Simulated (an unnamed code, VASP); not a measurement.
One calculation of Sn3Br2, two programs

The input INCAR:

```
  ALGO = Normal
  EDIFF = 1E-7
  EDIFFG = -0.01
  ENCUT = 500
  GGA = PE
  GGA_COMPAT = F
  IBRION = 2
  ISIF = 3
  ISMEAR = 0
  LASPH = T
  LCHARG = F
  LREAL = F
  LWAVE = F
  NELM = 120
  NELMIN = 4
  NSW = 100
  PREC = Accurate
  SIGMA = 0.1
```

KPOINTS

```
k-points
0
Gamma
  12 12 4
```

POSCAR

```
Sn3Br2
1.0
    4.5701923736      0.0000000000      0.0000000000
   -2.2850961868      3.9579026957      0.0000000000
    0.0000000000      0.0000000000     11.9285565826
Sn Br
3 2
Direct
    0.0000000000      0.0000000000      0.0000000000
    0.3333333333      0.6666666667      0.5401958845
    0.6666666667      0.3333333333      0.4598041155
    0.3333333333      0.6666666667      0.1305415611
    0.6666666667      0.3333333333      0.8694584389
```

Input for the unnamed code:

```yaml
crystal:
  lattice:
    - [4.5701923736, 0.0, 0.0]
    - [-2.2850961868, 3.9579026957, 0.0]
    - [0.0, 0.0, 11.9285565826]
  atoms:
    - { symbol: Sn, position: [0.0, 0.0, 0.0] }
    - { symbol: Sn, position: [0.3333333333, 0.6666666667, 0.5401958845] }
    - { symbol: Sn, position: [0.6666666667, 0.3333333333, 0.4598041155] }
    - { symbol: Br, position: [0.3333333333, 0.6666666667, 0.1305415611] }
    - { symbol: Br, position: [0.6666666667, 0.3333333333, 0.8694584389] }
basis:
  ecutwfc: 420
kpoints:
  mp_grid: { grid: [12, 12, 4] }
hamiltonian:
  xc: pbe
scf:
  occupations: { method: gaussian, width: 0.1 }
output:
  forces: true
  stress: true
  eigenvalues: true
relax:
  adjacent_minimum: "off"
  f_tol: 0.01
  max_steps: 80
  cell: { stress_tol: 0.05 }
```

Alike in both runs: task relaxation of cell and atoms; functional PBE; k mesh 12 × 12 × 4; occupations gaussian, width 0.1 eV; no spin polarisation.

|  | VASP | unnamed code |
| --- | --- | --- |
| version | VASP 6.6.1 | unnamed code |
| potentials or method | VASP PAW PBE potentials, release 64 (Sn_d, Br) | scalar-relativistic, plane waves, PAW |
| plane-wave cutoff (eV) | 500 | 420 |
| valence electrons in the cell | 56 | 56 |

```csv
,VASP,unnamed code,unnamed code less VASP
"gap on the k mesh at the Fermi level, each at its own relaxed structure (eV)",none,none,-
relaxed volume (Å³/atom),43.30,44.13,+0.828
relaxed length of the cell vector where the two differ most in proportion (Å),11.887,12.082,+0.1959
```

A gap of «none» marks a metal or a gap that the smearing closes.

Run times:

|  | unnamed code | VASP |
| --- | --- | --- |
| wall time | 230 s | not given |
| run on | 1 thread | 1 core |
| processor | Arm Neoverse V1 | AMD EPYC 9R45 (Zen 5) |
| launch command | `dft run input.yaml --threads 1 --pin off --max-ram 2560MiB --backend cpu --events-out ev --progress --plain --runs-dir out` | `mpirun -np 1 vasp_std > vasp.out` |

Each time is that of a single run on a host shared with other jobs, which can slow it. The unnamed code's time covers its whole relaxation, of 7 steps. The unnamed code was a development build.
